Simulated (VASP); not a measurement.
Input of a VASP 6.6.1 run:

Contents of INCAR:

```
SYSTEM = Ba3Au
PREC     = Accurate       ! precision mode
ENCUT    = 520            ! plane-wave cutoff, eV
EDIFF    = 1E-7           ! SCF threshold, eV
ISMEAR   = 0              ! smearing method
SIGMA    = 0.1            ! smearing width, eV
LREAL    = .False.        ! projectors in reciprocal space
LASPH    = .True.         ! aspherical terms in the spheres
NELM     = 60             ! most SCF steps
ALGO     = Fast           ! electronic algorithm
ISIF     = 2              ! what is computed and relaxed
LWAVE    = .False.        ! write WAVECAR
LCHARG   = .False.        ! write CHGCAR
GGA      = PE             ! functional
NBANDS   = 28             ! bands
```

File KPOINTS:

```
Automatic mesh
0
Gamma
  4 4 4
  0 0 0
```

File POSCAR:

```
Ba3Au
1.0
    5.5423019595      0.0000000000      0.0000000000
    0.0000000000      5.5423019595      0.0000000000
    0.0000000000      0.0000000000      5.5423019595
Ba Au
3 1
Direct
    0.0000000000      0.5000000000      0.5000000000
    0.5000000000      0.0000000000      0.5000000000
    0.5000000000      0.5000000000      0.0000000000
    0.0000000000      0.0000000000      0.0000000000
```

Potentials or basis: VASP PAW PBE potentials, release 64 (Ba_sv, Au).

Command:

```sh
$ cat potpaw_PBE.64/Ba_sv/POTCAR potpaw_PBE.64/Au/POTCAR > POTCAR
$ mpirun -np 1 vasp_std > vasp.out
```

(1) What does it give for the band gap on the k mesh?

(2) Predict the pressure.

## Answers

(1) zero (an odd number of electrons rules out a gap without spin polarisation).

(2) 0.4 GPa.

Caveat: spin-orbit coupling is left out, which moves the levels of the heavy elements.

Cost: the PBE single point behind this (4 atoms in its input) took 33 s of wall time on one MPI rank of Intel Xeon 6975P-C (Granite Rapids). The host was shared, so the time is rough.
